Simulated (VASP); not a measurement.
Input of a VASP 6.6.1 run:

Contents of INCAR:

```
SYSTEM = TlBr
PREC = Accurate
ENCUT = 500
EDIFF = 1E-7
ISMEAR = -1
SIGMA = 0.05
LREAL = .FALSE.
LASPH = .TRUE.
NELM = 120
ALGO = Normal
ISIF = 3
LWAVE = .FALSE.
LCHARG = .FALSE.
GGA = RE
IVDW = 12
IBRION = 2
NSW = 80
EDIFFG = -0.005
GGA_COMPAT = .FALSE.
NELMIN = 4
```

File KPOINTS:

```
regular mesh
0
G
  7 7 7
  0 0 0
```

File POSCAR:

```
TlBr
1.0
    3.9800000000      0.0000000000      0.0000000000
    0.0000000000      3.9800000000      0.0000000000
    0.0000000000      0.0000000000      3.9800000000
Tl Br
1 1
Direct
    0.0000000000      0.0000000000      0.0000000000
    0.5000000000      0.5000000000      0.5000000000
```

Potentials or basis: VASP PAW PBE potentials, release 64 (Tl_d, Br).

Command:

```console
$ cat potpaw_PBE.64/Tl_d/POTCAR potpaw_PBE.64/Br/POTCAR > POTCAR
$ mpirun -np 1 vasp_std > vasp.out
```

Problem. Estimate the dispersion energy per atom.

Solution. -0.520 eV.

Problem. Estimate the band gap on the k mesh.

Solution. 2.53 eV.

Step by step:
```tsv
step	energy change (eV)	largest force (eV/Å)	pressure (GPa)	volume (Å³)
1	0.0000	0.0000	0.39	63.04
2	-0.0018	0.0000	0.47	63.75
3	-0.0242	0.0000	3.64	65.91
4	-0.0759	0.0000	-1.03	70.37
5	-0.0809	0.0000	-0.32	69.32
6	-0.0810	0.0000	0.26	68.90
7	-0.0812	0.0000	-0.03	69.09
8	-0.0811	0.0000	0.23	68.92
9	-0.0812	0.0000	0.00	69.07
```

Caveat: the PAW data sets were made with another functional, which shifts forces and pressure a little; spin-orbit coupling is left out, which moves the levels of the heavy elements; an odd mesh through Γ misses points on the zone boundary, where band edges can lie.

Timing: the revPBE+D3(BJ) cell relaxation behind this (2 atoms in its input) needed 80 s of wall time on one MPI rank of Intel Xeon Platinum 8259CL (Skylake/Cascade Lake). The host was shared, so the time is rough.
